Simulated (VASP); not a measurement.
# InSb3 (Pm) in VASP: notebook

InSb3 is run at these levels: PBE+D3(BJ); tasks: single point.

Everything below comes from runs of VASP 6.6.1. Logs are shortened: lines on timing, memory, paths and dates and some standing lists are left out, and cuts for length are marked.

## (1) The cell of the first run

The structure is monoclinic, space group Pm (No. 6). The conventional cell has a = 4.733 Å, b = 4.733 Å, c = 4.733 Å, α = 90.00°, β = 90.00°, γ = 90.00°. In (site symmetry m) has 12 Sb at 2.87 to 3.83 Å within 3.9 Å. Within 3.9 Å of Sb (site symmetry m) lie 4 In at 2.87 to 3.83 Å and 8 Sb at 3.35 Å. Within 4.2 Å of Sb (site symmetry m) lie 4 In at 3.22 to 3.54 Å and 8 Sb at 3.35 Å. Sb (site symmetry m) has 4 In at 3.05 to 3.69 Å and 8 Sb at 3.35 Å within 4.0 Å.

## (2) Single point, PBE+D3(BJ) (atom 1 (In) moved by (-0.450, -0.225) A along x and z)

File INCAR:

```
PREC = Accurate ; ENCUT = 500
EDIFF = 1E-6 ; ISMEAR = 0
SIGMA = 0.15 ; LREAL = F
LASPH = T ; NELM = 120
ALGO = Normal ; ISIF = 2
LWAVE = F ; LCHARG = F
GGA = PE ; IVDW = 12
NBANDS = 22 ; GGA_COMPAT = F
```

File KPOINTS:

```
regular mesh
0
Gamma
  10 10 10
```

File POSCAR:

```
InSb3
1.0
    4.7333130259      0.0000000000      0.0000000000
    0.0000000000      4.7333130259      0.0000000000
    0.0000000000      0.0000000000      4.7333130259
In Sb
1 3
Direct
   -0.0950708304      0.0000000000     -0.0475354152
    0.5000000000      0.0000000000      0.5000000000
    0.0000000000      0.5000000000      0.5000000000
    0.5000000000      0.5000000000      0.0000000000
```

Potentials or basis: VASP PAW PBE potentials, release 64 (In_d, Sb).

Command:

```sh
> cat potpaw_PBE.64/In_d/POTCAR potpaw_PBE.64/Sb/POTCAR > POTCAR
> mpirun -np 1 vasp_std > vasp.out
```

OUTCAR:

```text
PREC = Accurate
   ENCUT = 500
   EDIFF = 1E-6
   ISMEAR = 0
   LREAL = F
   LASPH = T
   NELM = 120
   ISIF = 2
   GGA = PE
   IVDW = 12
 IVDW          = 12

 ion  position               nearest neighbor table
   1  0.905  0.000  0.952-   2 2.87   4 3.05   4 3.05   3 3.22   3 3.22   2 3.22   2 3.54   3 3.54
                             3 3.54   4 3.69   4 3.69   2 3.83
   2  0.500  0.000  0.500-   1 2.87   1 3.22   4 3.35   3 3.35   4 3.35   3 3.35   4 3.35   4 3.35
                             3 3.35   3 3.35   1 3.54   1 3.83
   3  0.000  0.500  0.500-   1 3.22   1 3.22   4 3.35   4 3.35   2 3.35   2 3.35   2 3.35   4 3.35
                             4 3.35   2 3.35   1 3.54   1 3.54
   4  0.500  0.500  0.000-   1 3.05   1 3.05   3 3.35   2 3.35   3 3.35   2 3.35   2 3.35   2 3.35
                             3 3.35   3 3.35   1 3.69   1 3.69

  LATTYP: Found a simple cubic cell.
 ALAT       =     4.7333130259

  Lattice vectors:

 A1 = (   4.7333130259,   0.0000000000,   0.0000000000)
 A2 = (   0.0000000000,   4.7333130259,   0.0000000000)
 A3 = (   0.0000000000,   0.0000000000,   4.7333130259)

Analysis of symmetry for initial positions (statically):
=====================================================================
 Subroutine PRICEL returns:
 Original cell was already a primitive cell.

 Routine SETGRP: Setting up the symmetry group for a
 simple cubic supercell.

 Subroutine GETGRP returns: Found  2 space group operations
 (whereof  2 operations were pure point group operations)
 out of a pool of 48 trial point group operations.

The static configuration has the point symmetry C_1h.

Analysis of symmetry for dynamics (positions and initial velocities):
=====================================================================
 Subroutine PRICEL returns:
 Original cell was already a primitive cell.

 Routine SETGRP: Setting up the symmetry group for a
 simple cubic supercell.

 Subroutine GETGRP returns: Found  2 space group operations
 (whereof  2 operations were pure point group operations)
 out of a pool of 48 trial point group operations.

The dynamic configuration has the point symmetry C_1h.

 Subroutine INISYM returns: Found  2 space group operations
 (whereof  2 operations are pure point group operations),
 and found     1 'primitive' translations

----------------------------------------------------------------------------------------

                                     Primitive cell

  volume of cell :     106.0463
[... 93 lines left out ...]
   EDIFF  = 0.1E-05   stopping-criterion for ELM
   LREAL  =      F    real-space projection
   EDIFFG = 0.1E-04   stopping-criterion for IOM
   NSW    =      0    number of steps for IOM
   IBRION =     -1    ionic relax: 0-MD 1-quasi-New 2-CG
   NFREE  =      0    steps in history (QN), initial steepest desc. (CG)
   ISIF   =      2    stress and relaxation
   ISYM   =      2    0-nonsym 1-usesym 2-fastsym
   POTIM  = 0.5000    time-step for ionic-motion
   TEBEG  =    0.0;   TEEND  =   0.0 temperature during run
   PSTRESS=    0.0 pullay stress
   NELECT =      28.0000    total number of electrons
   NUPDOWN=      -1.0000    fix difference up-down
   EMIN   =  10.00;   EMAX   =-10.00  energy-range for DOS
   EFERMI =   0.00;   METHOD = LEGACY
   ISMEAR =     0;   SIGMA  =   0.15  broadening in eV -4-tet -1-fermi 0-gaus
   EFERMI_NEDOS =   21; number of points for ismear=-14 and -15
   IALGO  =     38    algorithm
   IMIX   =      4    mixing-type and parameters
     AMIX     =   0.40;   BMIX     =  1.00
     AMIX_MAG =   1.60;   BMIX_MAG =  1.00
  volume/ion in A,a.u.               =      26.51       178.91
  Fermi-wavevector in a.u.,A,eV,Ry     =   1.050257  1.984698 15.007769  1.103040
  Thomas-Fermi vector in A             =   2.185253
   LORBIT       =      0    0 simple, 1 ext, 2 COOP (PROOUT), +10 PAW based schemes
   GGA     = PE    functional components
   LHFCALC =     F    Hartree Fock is set to
   AEXX    =    0.0000 exact exchange contribution
   IVDW    =    12    specifies the selected vdW correction
   LEPSILON=     F    determine dielectric tensor
   LRPA    =     F    only Hartree local field effects (RPA)
 non-spin polarized calculation
 Gauss-broadening in eV      SIGMA  =   0.15
  energy-cutoff  :      500.00
  volume of cell :      106.05
 maximum number of plane-waves:      2730
   NGX = 17   NGY = 17   NGZ = 17

 number of electron      28.0000003 magnetization

 Free energy of the ion-electron system (eV)
  ---------------------------------------------------
  ext. energy  EPLUGINS =         0.00000000
  ---------------------------------------------------
  free energy    TOTEN  =       -13.94143469 eV

  energy without entropy =      -13.92500811  energy(sigma->0) =      -13.93322140

 E-fermi :   8.3602     XC(G=0): -10.2387

 val. band max:        8.3497208752   @ k =   0.4000   0.1000   0.1000
 cond. band min:       8.3646450377   @ k =   0.4000   0.3000   0.0000
 fundamental gap:      0.0149241625
 Fermi energy:         8.3602322014

 k-point     1 :       0.0000    0.0000    0.0000
  band No.  band energies     occupation
      1      -6.2594      2.00000
      2      -6.2205      2.00000
      3      -6.2131      2.00000
      4      -6.2061      2.00000
      5      -6.1982      2.00000
      6      -4.2096      2.00000
[... 589 lines left out ...]
     21      13.7825      0.00000
     22      14.0619      0.00000

 [... further k-points ...]

------------------------ aborting loop because EDIFF is reached ----------------------------------------

 Edisp (eV)   -1.91242

 E8    (eV) :    -0.8981

  FORCE on cell =-STRESS in cart. coord.  units (eV):
  Direction    XX          YY          ZZ          XY          YZ          ZX
  --------------------------------------------------------------------------------------
  -------------------------------------------------------------------------------------
  Total       0.97301     1.17257     1.30010     0.00000     0.00000     0.72146
  in kB      14.70053    17.71545    19.64234     0.00000     0.00000    10.89995
  external pressure =       17.35 kB  Pullay stress =        0.00 kB

 VOLUME and BASIS-vectors are now :
 -----------------------------------------------------------------------------
  energy-cutoff  :      500.00
  volume of cell :      106.05
      direct lattice vectors                 reciprocal lattice vectors
     4.733313026  0.000000000  0.000000000     0.211268512  0.000000000  0.000000000
     0.000000000  4.733313026  0.000000000     0.000000000  0.211268512  0.000000000
     0.000000000  0.000000000  4.733313026     0.000000000  0.000000000  0.211268512

 POSITION                                       TOTAL-FORCE (eV/Angst)
 -----------------------------------------------------------------------------------
      4.28331      0.00000      4.50831         1.112883      0.000000      0.669437
      2.36666      0.00000      2.36666        -0.861090      0.000000     -0.635876
      0.00000      2.36666      2.36666         0.403612      0.000000     -0.251546
      2.36666      2.36666      0.00000        -0.655405      0.000000      0.217985
 -----------------------------------------------------------------------------------
    total drift:                               -0.001266     -0.000000     -0.000137

  FREE ENERGIE OF THE ION-ELECTRON SYSTEM (eV)
  ---------------------------------------------------
  free  energy   TOTEN  =       -15.8538578348 eV

  energy  without entropy=      -15.8374312583  energy(sigma->0) =      -15.84564455
```

OSZICAR:

```text
N       E                     dE             d eps       ncg     rms          rms(c)
DAV:   1     0.183315142737E+03    0.18332E+03   -0.10109E+04 13728   0.118E+03
DAV:   2     0.140577154947E+01   -0.18191E+03   -0.17526E+03 15092   0.286E+02
DAV:   3    -0.135108594605E+02   -0.14917E+02   -0.14415E+02 17134   0.834E+01
DAV:   4    -0.139636167610E+02   -0.45276E+00   -0.45184E+00 15614   0.156E+01
DAV:   5    -0.139829397823E+02   -0.19323E-01   -0.19322E-01 20724   0.345E+00    0.430E+00
DAV:   6    -0.139513544343E+02    0.31585E-01   -0.48059E-02 17394   0.295E+00    0.236E+00
DAV:   7    -0.139417100530E+02    0.96444E-02   -0.27714E-02 19534   0.169E+00    0.251E-01
DAV:   8    -0.139414239021E+02    0.28615E-03   -0.31017E-03 16330   0.590E-01    0.764E-02
DAV:   9    -0.139414340565E+02   -0.10154E-04   -0.17434E-04 17066   0.995E-02    0.292E-02
DAV:  10    -0.139414344466E+02   -0.39018E-06   -0.13369E-05 15992   0.257E-02    0.120E-02
DAV:  11    -0.139414346877E+02   -0.24110E-06   -0.17993E-06 12650   0.109E-02
   1 F= -.15853858E+02 E0= -.15845645E+02  d E =-.164266E-01
```

Wall time 9.5 min (1 thread of Oxide Virtual Turin-like, shared host); peak memory 0.67 GiB.

What came out:

- Free energy: -15.8539 eV
- Pressure: 1.7 GPa
- Largest force: 1.299 eV/Å
- Band gap on the k mesh: zero (bands 14 and 15 overlap by 4.80 eV)
- Dispersion energy per atom: -0.478 eV

Forces on the atoms (eV/Å):
```
In   1.113  0.000  0.669
Sb  -0.861  0.000 -0.636
Sb   0.404  0.000 -0.252
Sb  -0.655  0.000  0.218
```

Levels at points of the mesh, in eV from the Fermi level:
```tsv
k point	band 12	band 13	band 14	band 15	band 16	band 17
(0.00, 0.00, 0.00)	-3.00	0.42	0.45	0.51	1.82	1.84
(0.50, 0.00, 0.00)	-2.02	-1.99	-1.14	-0.95	2.04	2.09
(0.00, 0.50, 0.00)	-2.35	-2.15	-1.29	-0.85	2.11	2.29
(0.00, 0.00, 0.50)	-2.29	-2.08	-1.25	-0.87	2.08	2.24
(0.50, 0.50, 0.00)	-1.63	-1.51	-1.42	-1.06	0.03	1.55
(0.00, 0.50, 0.50)	-1.67	-1.40	-1.17	-1.02	-0.19	1.57
(0.50, 0.00, 0.50)	-1.64	-1.59	-1.41	-1.12	0.08	1.54
(0.50, 0.50, 0.50)	-5.08	-3.75	3.68	3.69	3.70	3.84
```

Caveat: the cell differs from its parent crystal (atom 1 (In) moved by (-0.450, -0.225) A along x and z); spin-orbit coupling is left out, which moves the levels of the heavy elements; forces of over 1 eV/Å act on the atoms, so gaps and moduli don't describe the material at rest.

## (3) Single point, PBE+D3(BJ)

File INCAR:

```
SYSTEM = InSb3
  PREC = Accurate
  ENCUT = 500
  EDIFF = 1E-6
  ISMEAR = -5
  SIGMA = 0.15
  LREAL = .False.
  LASPH = .True.
  NELM = 120
  ALGO = Normal
  ISIF = 2
  LWAVE = .False.
  LCHARG = .False.
  GGA = PE
  IVDW = 12
  NBANDS = 22
  GGA_COMPAT = .False.
```

File KPOINTS:

```
Automatic mesh
0
Gamma
  10 10 10
  0.5 0.5 0.5
```

POSCAR is that of step 2.

Potentials or basis: VASP PAW PBE potentials, release 64 (In_d, Sb).

Command:

```sh
> cat potpaw_PBE.64/In_d/POTCAR potpaw_PBE.64/Sb/POTCAR > POTCAR
> mpirun -np 1 vasp_std > vasp.out
```

Wall time 9.5 min (1 thread of Oxide Virtual Turin-like, shared host); peak memory 0.58 GiB.

The run converged. Its results:

* Free energy: -15.8415 eV
* Pressure: 1.7 GPa
* Largest force: 1.285 eV/Å
* Band gap on the k mesh: zero (bands 14 and 15 overlap by 4.01 eV)
* Dispersion energy per atom: -0.478 eV

Forces in eV/Å, atoms in the order of the input:
```
In   1.100  0.000  0.663
Sb  -0.845  0.000 -0.623
Sb   0.389  0.000 -0.242
Sb  -0.644  0.000  0.202
```

Stress tensor (GPa, compression positive):
```
1.41 0.00 1.07
0.00 1.73 0.00
1.07 0.00 1.93
```

Levels at points of the mesh, in eV from the Fermi level:
```
           k point  band 12  band 13  band 14  band 15  band 16  band 17
(0.05, 0.05, 0.05)    -2.85     0.08     0.15     0.45     1.40     1.69
```

Caveat: spin-orbit coupling is left out, which moves the levels of the heavy elements; forces of over 1 eV/Å act on the atoms, so gaps and moduli don't describe the material at rest; tetrahedron occupations give inexact forces and stress in metals.
